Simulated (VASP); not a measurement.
# AlGaN2 (P-4m2) in VASP: notebook

Runs on AlGaN2. Level: LDA. Tasks: single point.

Program: VASP 6.6.1. These are calculated values, not measurements. Logs are shortened: lines on timing, memory, paths and dates and some standing lists are left out, and cuts for length are marked.

### 1 The cell of the first run

Symmetry: P-4m2, No. 115, tetragonal system. The conventional cell has a = 3.094 Å, b = 3.094 Å, c = 4.357 Å, α = 90.00°, β = 90.00°, γ = 90.00°. Within 2.5 Å of Al (site symmetry -4m2) lie 4 N at 1.86 Å. Ga (site symmetry -4m2) has 4 N at 1.92 Å within 2.5 Å. N (site symmetry 2mm) has 2 Al at 1.86 Å and 2 Ga at 1.92 Å within 2.5 Å.

### 2 Single point, LDA (strain -0.015 along x and y, -0.015 along z)

INCAR

```
PREC = Accurate
ENCUT = 600
EDIFF = 1E-6
ISMEAR = 0
SIGMA = 0.05
LREAL = False
LASPH = True
NELM = 120
ALGO = Normal
ISIF = 2
LWAVE = False
LCHARG = True
GGA = CA
LELF = True
LVHAR = True
NBANDS = 21
GGA_COMPAT = False
```

KPOINTS

```
regular mesh
0
Gamma
  8 8 6
```

POSCAR

```
AlGaN2
1.0
    3.0937638930      0.0000000000      0.0000000000
    0.0000000000      3.0937638930      0.0000000000
    0.0000000000      0.0000000000      4.3574803709
Al Ga N
1 1 2
Direct
    0.5000000000      0.5000000000      0.5000000000
    0.0000000000      0.0000000000      0.0000000000
    0.5000000000      0.0000000000      0.7382648100
    0.0000000000      0.5000000000      0.2617351900
```

Potentials or basis: VASP PAW LDA potentials, release 64 (Al, Ga_d, N).

Command:

```
$ cat potpaw_LDA.64/Al/POTCAR potpaw_LDA.64/Ga_d/POTCAR potpaw_LDA.64/N/POTCAR > POTCAR
$ mpirun -np 1 vasp_std > vasp.out
```

OUTCAR:

```text
PREC = Accurate
   ENCUT = 600
   EDIFF = 1E-6
   ISMEAR = 0
   LREAL = False
   LASPH = True
   NELM = 120
   ISIF = 2
   GGA = CA

 ion  position               nearest neighbor table
   1  0.500  0.500  0.500-   3 1.86   4 1.86   3 1.86   4 1.86   2 3.09   2 3.09   2 3.09   2 3.09
                             2 3.09   2 3.09   2 3.09   2 3.09
   2  0.000  0.000  0.000-   3 1.92   4 1.92   4 1.92   3 1.92   1 3.09   1 3.09   1 3.09   1 3.09
                             1 3.09   1 3.09   1 3.09   1 3.09
   3  0.500  0.000  0.738-   1 1.86   1 1.86   2 1.92   2 1.92
   4  0.000  0.500  0.262-   1 1.86   1 1.86   2 1.92   2 1.92

  LATTYP: Found a simple tetragonal cell.
 ALAT       =     3.0937638930
 C/A-ratio  =     1.4084721787

  Lattice vectors:

 A1 = (   3.0937638930,   0.0000000000,   0.0000000000)
 A2 = (   0.0000000000,   3.0937638930,   0.0000000000)
 A3 = (   0.0000000000,   0.0000000000,   4.3574803709)

Analysis of symmetry for initial positions (statically):
=====================================================================
 Subroutine PRICEL returns:
 Original cell was already a primitive cell.

 Routine SETGRP: Setting up the symmetry group for a
 simple tetragonal supercell.

 Subroutine GETGRP returns: Found  8 space group operations
 (whereof  8 operations were pure point group operations)
 out of a pool of 16 trial point group operations.

The static configuration has the point symmetry D_2d.

Analysis of symmetry for dynamics (positions and initial velocities):
=====================================================================
 Subroutine PRICEL returns:
 Original cell was already a primitive cell.

 Routine SETGRP: Setting up the symmetry group for a
 simple tetragonal supercell.

 Subroutine GETGRP returns: Found  8 space group operations
 (whereof  8 operations were pure point group operations)
 out of a pool of 16 trial point group operations.

The dynamic configuration has the point symmetry D_2d.

 Subroutine INISYM returns: Found  8 space group operations
 (whereof  8 operations are pure point group operations),
 and found     1 'primitive' translations

----------------------------------------------------------------------------------------

                                     Primitive cell

  volume of cell :      41.7071

  direct lattice vectors                    reciprocal lattice vectors
[... 86 lines left out ...]
   LNONCOLLINEAR =      F non collinear calculations
   LSORBIT =      F    spin-orbit coupling
   LASPH  =      T    aspherical Exc in radial PAW
   ENCUT  =  600.0 eV  44.10 Ry    6.64 a.u.   6.18  6.18  8.70*2*pi/ulx,y,z
   NELM   =    120;   NELMIN=  2; NELMDL= -5     # of ELM steps
   EDIFF  = 0.1E-05   stopping-criterion for ELM
   LREAL  =      F    real-space projection
   EDIFFG = 0.1E-04   stopping-criterion for IOM
   NSW    =      0    number of steps for IOM
   IBRION =     -1    ionic relax: 0-MD 1-quasi-New 2-CG
   NFREE  =      0    steps in history (QN), initial steepest desc. (CG)
   ISIF   =      2    stress and relaxation
   ISYM   =      2    0-nonsym 1-usesym 2-fastsym
   POTIM  = 0.5000    time-step for ionic-motion
   TEBEG  =    0.0;   TEEND  =   0.0 temperature during run
   PSTRESS=    0.0 pullay stress
   NELECT =      26.0000    total number of electrons
   NUPDOWN=      -1.0000    fix difference up-down
   EMIN   =  10.00;   EMAX   =-10.00  energy-range for DOS
   EFERMI =   0.00;   METHOD = LEGACY
   ISMEAR =     0;   SIGMA  =   0.05  broadening in eV -4-tet -1-fermi 0-gaus
   EFERMI_NEDOS =   21; number of points for ismear=-14 and -15
   IALGO  =     38    algorithm
   IMIX   =      4    mixing-type and parameters
     AMIX     =   0.40;   BMIX     =  1.00
     AMIX_MAG =   1.60;   BMIX_MAG =  1.00
  volume/ion in A,a.u.               =      10.43        70.36
  Fermi-wavevector in a.u.,A,eV,Ry     =   1.398501  2.642783 26.610332  1.955804
  Thomas-Fermi vector in A             =   2.521653
   LORBIT       =      0    0 simple, 1 ext, 2 COOP (PROOUT), +10 PAW based schemes
   GGA     = CA    functional components
   LHFCALC =     F    Hartree Fock is set to
   AEXX    =    0.0000 exact exchange contribution
   IVDW    =     0    specifies the selected vdW correction
   LEPSILON=     F    determine dielectric tensor
   LRPA    =     F    only Hartree local field effects (RPA)
 non-spin polarized calculation
 Gauss-broadening in eV      SIGMA  =   0.05
  energy-cutoff  :      600.00
  volume of cell :       41.71
 maximum number of plane-waves:      1417
 NGX is ok and might be reduce to    28

 number of electron      25.9999999 magnetization

 Free energy of the ion-electron system (eV)
  ---------------------------------------------------
  ext. energy  EPLUGINS =         0.00000000
  ---------------------------------------------------
  free energy    TOTEN  =       -30.29873922 eV

  energy without entropy =      -30.29873922  energy(sigma->0) =      -30.29873922

 E-fermi :   6.0914     XC(G=0): -11.9459

 val. band max:        5.8680292027   @ k =   0.0000   0.0000   0.0000
 cond. band min:       9.0743374888   @ k =   0.0000   0.0000   0.0000
 fundamental gap:      3.2063082861
 Fermi energy:         6.0914089995

 k-point     1 :       0.0000    0.0000    0.0000
  band No.  band energies     occupation
      1      -9.8317      2.00000
      2      -8.3034      2.00000
      3      -7.2335      2.00000
      4      -7.2335      2.00000
      5      -7.1878      2.00000
      6      -7.0024      2.00000
[... 565 lines left out ...]
     20      18.2455      0.00000
     21      18.2566      0.00000

 [... further k-points ...]
[... 5 lines left out ...]
  --------------------------------------------------------------------------------------
  -------------------------------------------------------------------------------------
  Total        1.3684844      1.3684844      1.2844141      0.0000000      0.0000000      0.0000000
  in kB       52.5703264     52.5703264     49.3407662      0.0000000      0.0000000      0.0000000
  external PRESSURE =      51.4938063 kB  Pullay stress =       0.0000000 kB

 VOLUME and BASIS-vectors are now :
 -----------------------------------------------------------------------------
  energy-cutoff  :      600.00
  volume of cell :       41.71
      direct lattice vectors                 reciprocal lattice vectors
     3.093763893  0.000000000  0.000000000     0.323230872  0.000000000  0.000000000
     0.000000000  3.093763893  0.000000000     0.000000000  0.323230872  0.000000000
     0.000000000  0.000000000  4.357480371     0.000000000  0.000000000  0.229490420

 POSITION                                       TOTAL-FORCE (eV/Angst)
 -----------------------------------------------------------------------------------
      1.54688      1.54688      2.17874         0.000000      0.000000      0.000000
      0.00000      0.00000      0.00000        -0.000000     -0.000000      0.000000
      1.54688      0.00000      3.21697         0.000000     -0.000000      0.174848
      0.00000      1.54688      1.14051         0.000000     -0.000000     -0.174848
 -----------------------------------------------------------------------------------
    total drift:                               -0.000000     -0.000000     -0.000000

  FREE ENERGIE OF THE ION-ELECTRON SYSTEM (eV)
  ---------------------------------------------------
  free  energy   TOTEN  =       -30.2987392245 eV

  energy  without entropy=      -30.2987392245  energy(sigma->0) =      -30.29873922
```

OSZICAR:

```text
N       E                     dE             d eps       ncg     rms          rms(c)
DAV:   1     0.184081644128E+03    0.18408E+03   -0.14090E+04  2828   0.203E+03
DAV:   2    -0.128804511543E+02   -0.19696E+03   -0.18269E+03  2765   0.445E+02
DAV:   3    -0.346194655856E+02   -0.21739E+02   -0.21471E+02  2979   0.112E+02
DAV:   4    -0.351774164527E+02   -0.55795E+00   -0.55713E+00  3025   0.189E+01
DAV:   5    -0.351869800718E+02   -0.95636E-02   -0.95626E-02  2947   0.243E+00    0.118E+01
DAV:   6    -0.303779226387E+02    0.48091E+01   -0.14656E+01  3919   0.548E+01    0.396E+00
DAV:   7    -0.303629104475E+02    0.15012E-01   -0.10354E+00  2680   0.783E+00    0.267E+00
DAV:   8    -0.303112918647E+02    0.51619E-01   -0.19333E-01  3279   0.430E+00    0.953E-01
DAV:   9    -0.302985231029E+02    0.12769E-01   -0.39965E-02  3466   0.302E+00    0.323E-01
DAV:  10    -0.302988221953E+02   -0.29909E-03   -0.60444E-03  2912   0.548E-01    0.112E-01
DAV:  11    -0.302987475354E+02    0.74660E-04   -0.25459E-04  3107   0.120E-01    0.370E-02
DAV:  12    -0.302987387164E+02    0.88189E-05   -0.42534E-05  3277   0.853E-02    0.972E-03
DAV:  13    -0.302987392245E+02   -0.50805E-06   -0.38626E-06  2404   0.126E-02
   1 F= -.30298739E+02 E0= -.30298739E+02  d E =-.317393E-12
```

stdout:

```text
POSCAR found type information on POSCAR AlGaN
 POSCAR found :  3 types and       4 ions
 scaLAPACK will be used
 LDA part: xc-table for (Slater(with rela. corr.)+CA(PZ))
 , standard interpolation
 POSCAR, INCAR and KPOINTS ok, starting setup
 FFT: planning ... GRIDC
 FFT: planning ... GRID_SOFT
 FFT: planning ... GRID
 WAVECAR not read
 entering main loop
```

Wall time 92 s (1 thread of Intel Xeon 8481C, shared host); peak memory 0.2 GiB.

What came out:

```yaml
Free_energy: -30.2987 eV
Pressure: 5.1 GPa
Largest_force: 0.175 eV/Å
Band_gap_on_the_k_mesh: 3.21 eV
```

Forces on the atoms (eV/Å):
```
Al   0.000  0.000  0.000
Ga   0.000  0.000  0.000
N    0.000  0.000  0.175
N    0.000  0.000 -0.175
```

Stress tensor (GPa, compression positive):
```
5.26 0.00 0.00
0.00 5.26 0.00
0.00 0.00 4.93
```

Levels at points of the mesh, in eV from the valence-band top:
| k point | band 11 | band 12 | band 13 | band 14 | band 15 | band 16 |
| --- | --- | --- | --- | --- | --- | --- |
| (0.00, 0.00, 0.00) | -0.27 | 0.00 | 0.00 | 3.21 | 3.54 | 7.71 |
| (0.50, 0.00, 0.00) | -3.02 | -1.03 | -0.73 | 7.21 | 7.40 | 8.13 |
| (0.50, 0.50, 0.00) | -2.39 | -2.39 | -2.37 | 3.25 | 3.25 | 6.42 |
| (0.00, 0.00, 0.50) | -1.65 | -1.04 | -1.04 | 5.39 | 5.55 | 8.17 |
| (0.50, 0.00, 0.50) | -0.92 | -0.63 | -0.59 | 5.46 | 6.82 | 9.32 |
| (0.50, 0.50, 0.50) | -3.42 | -3.42 | -3.41 | 6.21 | 6.21 | 9.17 |

Caveat: the cell differs from its parent crystal (strain -0.015 along x and y, -0.015 along z); the cell stands under pressure.

### 3 Single point, LDA (strain +0.000 along x and y, +0.030 along z)

INCAR

```
  PREC = Accurate
  ENCUT = 600
  EDIFF = 1E-6
  ISMEAR = 0
  SIGMA = 0.05
  LREAL = F
  LASPH = T
  NELM = 120
  ALGO = Normal
  ISIF = 2
  LWAVE = F
  LCHARG = F
  GGA = CA
  NBANDS = 21
  GGA_COMPAT = F
```

KPOINTS

```
Automatic mesh
0
Gamma
  8 8 6
```

POSCAR

```
AlGaN2
1.0
    3.1408770487      0.0000000000      0.0000000000
    0.0000000000      3.1408770487      0.0000000000
    0.0000000000      0.0000000000      4.5565530782
Al Ga N
1 1 2
Direct
    0.5000000000      0.5000000000      0.5000000000
    0.0000000000      0.0000000000      0.0000000000
    0.5000000000      0.0000000000      0.7382648100
    0.0000000000      0.5000000000      0.2617351900
```

Potentials or basis: VASP PAW LDA potentials, release 64 (Al, Ga_d, N).

Command:

```
$ cat potpaw_LDA.64/Al/POTCAR potpaw_LDA.64/Ga_d/POTCAR potpaw_LDA.64/N/POTCAR > POTCAR
$ mpirun -np 1 vasp_std > vasp.out
```

OUTCAR:

```text
PREC = Accurate
   ENCUT = 600
   EDIFF = 1E-6
   ISMEAR = 0
   LREAL = F
   LASPH = T
   NELM = 120
   ISIF = 2
   GGA = CA

 ion  position               nearest neighbor table
   1  0.500  0.500  0.500-   3 1.91   4 1.91   3 1.91   4 1.91
   2  0.000  0.000  0.000-   3 1.97   4 1.97   4 1.97   3 1.97
   3  0.500  0.000  0.738-   1 1.91   1 1.91   2 1.97   2 1.97
   4  0.000  0.500  0.262-   1 1.91   1 1.91   2 1.97   2 1.97

  LATTYP: Found a simple tetragonal cell.
 ALAT       =     3.1408770487
 C/A-ratio  =     1.4507263441

  Lattice vectors:

 A1 = (   3.1408770487,   0.0000000000,   0.0000000000)
 A2 = (   0.0000000000,   3.1408770487,   0.0000000000)
 A3 = (   0.0000000000,   0.0000000000,   4.5565530782)

Analysis of symmetry for initial positions (statically):
=====================================================================
 Subroutine PRICEL returns:
 Original cell was already a primitive cell.

 Routine SETGRP: Setting up the symmetry group for a
 simple tetragonal supercell.

[... 164 lines left out ...]
  ---------------------------------------------------
  ext. energy  EPLUGINS =         0.00000000
  ---------------------------------------------------
  free energy    TOTEN  =       -30.23639189 eV

  energy without entropy =      -30.23639189  energy(sigma->0) =      -30.23639189

 E-fermi :   5.4233     XC(G=0): -11.5807

 val. band max:        5.1334857193   @ k =   0.0000   0.0000   0.0000
 cond. band min:       7.7383705407   @ k =   0.0000   0.0000   0.0000
 fundamental gap:      2.6048848214
 Fermi energy:         5.4232976705

 k-point     1 :       0.0000    0.0000    0.0000
  band No.  band energies     occupation
      1     -10.0532      2.00000
      2      -8.8827      2.00000
      3      -8.0127      2.00000
      4      -8.0127      2.00000
      5      -7.9721      2.00000
      6      -7.8432      2.00000
[... 565 lines left out ...]
     20      16.9372      0.00000
     21      17.0466      0.00000

 [... further k-points ...]
[... 5 lines left out ...]
  --------------------------------------------------------------------------------------
  -------------------------------------------------------------------------------------
  Total       -2.2618208     -2.2618208     -3.4944013      0.0000000      0.0000000     -0.0000000
  in kB      -80.6177133    -80.6177133   -124.5503808      0.0000000      0.0000000     -0.0000000
  external PRESSURE =     -95.2619358 kB  Pullay stress =       0.0000000 kB

 VOLUME and BASIS-vectors are now :
 -----------------------------------------------------------------------------
  energy-cutoff  :      600.00
  volume of cell :       44.95
      direct lattice vectors                 reciprocal lattice vectors
     3.140877049  0.000000000  0.000000000     0.318382409  0.000000000  0.000000000
     0.000000000  3.140877049  0.000000000     0.000000000  0.318382409  0.000000000
     0.000000000  0.000000000  4.556553078     0.000000000  0.000000000  0.219464139

 POSITION                                       TOTAL-FORCE (eV/Angst)
 -----------------------------------------------------------------------------------
      1.57044      1.57044      2.27828         0.000000     -0.000000      0.000000
      0.00000      0.00000      0.00000         0.000000      0.000000      0.000000
      1.57044      0.00000      3.36394         0.000000      0.000000      0.212214
      0.00000      1.57044      1.19261         0.000000      0.000000     -0.212214
 -----------------------------------------------------------------------------------
    total drift:                               -0.000000     -0.000000     -0.000000

  FREE ENERGIE OF THE ION-ELECTRON SYSTEM (eV)
  ---------------------------------------------------
  free  energy   TOTEN  =       -30.2363918894 eV

  energy  without entropy=      -30.2363918894  energy(sigma->0) =      -30.23639189
```

OSZICAR:

```text
N       E                     dE             d eps       ncg     rms          rms(c)
DAV:   1     0.180088918245E+03    0.18009E+03   -0.13987E+04  2814   0.199E+03
DAV:   2    -0.123789349669E+02   -0.19247E+03   -0.17953E+03  2746   0.436E+02
DAV:   3    -0.341805312304E+02   -0.21802E+02   -0.21521E+02  2921   0.111E+02
DAV:   4    -0.347827343213E+02   -0.60220E+00   -0.60122E+00  3149   0.194E+01
DAV:   5    -0.347932673200E+02   -0.10533E-01   -0.10532E-01  2819   0.251E+00    0.113E+01
DAV:   6    -0.303174715326E+02    0.44758E+01   -0.14772E+01  3938   0.504E+01    0.391E+00
DAV:   7    -0.302991458590E+02    0.18326E-01   -0.90506E-01  2655   0.799E+00    0.262E+00
DAV:   8    -0.302509317077E+02    0.48214E-01   -0.22819E-01  3005   0.429E+00    0.111E+00
DAV:   9    -0.302362160057E+02    0.14716E-01   -0.41694E-02  3334   0.294E+00    0.422E-01
DAV:  10    -0.302364091809E+02   -0.19318E-03   -0.64194E-03  2924   0.533E-01    0.111E-01
DAV:  11    -0.302363982664E+02    0.10915E-04   -0.17581E-04  3585   0.168E-01    0.308E-02
DAV:  12    -0.302363915103E+02    0.67562E-05   -0.42578E-05  3527   0.765E-02    0.110E-02
DAV:  13    -0.302363918894E+02   -0.37919E-06   -0.24432E-06  2806   0.126E-02
   1 F= -.30236392E+02 E0= -.30236392E+02  d E =-.382338E-18
```

stdout:

```text
POSCAR found type information on POSCAR AlGaN
 POSCAR found :  3 types and       4 ions
 scaLAPACK will be used
 LDA part: xc-table for (Slater(with rela. corr.)+CA(PZ))
 , standard interpolation
 POSCAR, INCAR and KPOINTS ok, starting setup
 FFT: planning ... GRIDC
 FFT: planning ... GRID_SOFT
 FFT: planning ... GRID
 WAVECAR not read
 entering main loop
```

Wall time 47 s (1 thread of Intel Xeon (Emerald Rapids), shared host); peak memory 0.2 GiB.

Results:

| Quantity | Value |
| --- | --- |
| Free energy | -30.2364 eV |
| Pressure | -9.5 GPa |
| Largest force | 0.212 eV/Å |
| Band gap on the k mesh | 2.60 eV |

Forces on the atoms (eV/Å):
```
Al   0.000  0.000  0.000
Ga   0.000  0.000  0.000
N    0.000  0.000  0.212
N    0.000  0.000 -0.212
```

Stress tensor (GPa, compression positive):
```
 -8.06   0.00   0.00
  0.00  -8.06   0.00
  0.00   0.00 -12.46
```

Levels at points of the mesh, in eV from the valence-band top:
```csv
k point,band 9,band 10,band 11,band 12,band 13,band 14,band 15,band 16,band 17,band 18
"(0.00, 0.00, 0.00)",-2.16,-2.16,-0.35,0.00,0.00,2.60,3.54,7.55,10.78,10.78
"(0.50, 0.00, 0.00)",-4.47,-3.03,-3.02,-0.89,-0.58,6.73,6.94,7.99,8.20,9.55
"(0.50, 0.50, 0.00)",-4.87,-2.34,-2.33,-2.33,-2.32,3.13,3.13,5.75,8.31,12.17
"(0.00, 0.00, 0.50)",-2.69,-1.45,-1.45,-0.93,-0.93,5.00,5.08,7.52,9.04,10.80
"(0.50, 0.00, 0.50)",-6.12,-0.98,-0.88,-0.79,-0.48,4.78,6.18,8.89,9.15,9.88
"(0.50, 0.50, 0.50)",-4.34,-3.89,-3.21,-3.18,-3.18,5.83,5.83,8.22,10.22,10.22
```

Caveat: the cell differs from its parent crystal (strain +0.000 along x and y, +0.030 along z); the cell stands under tension.
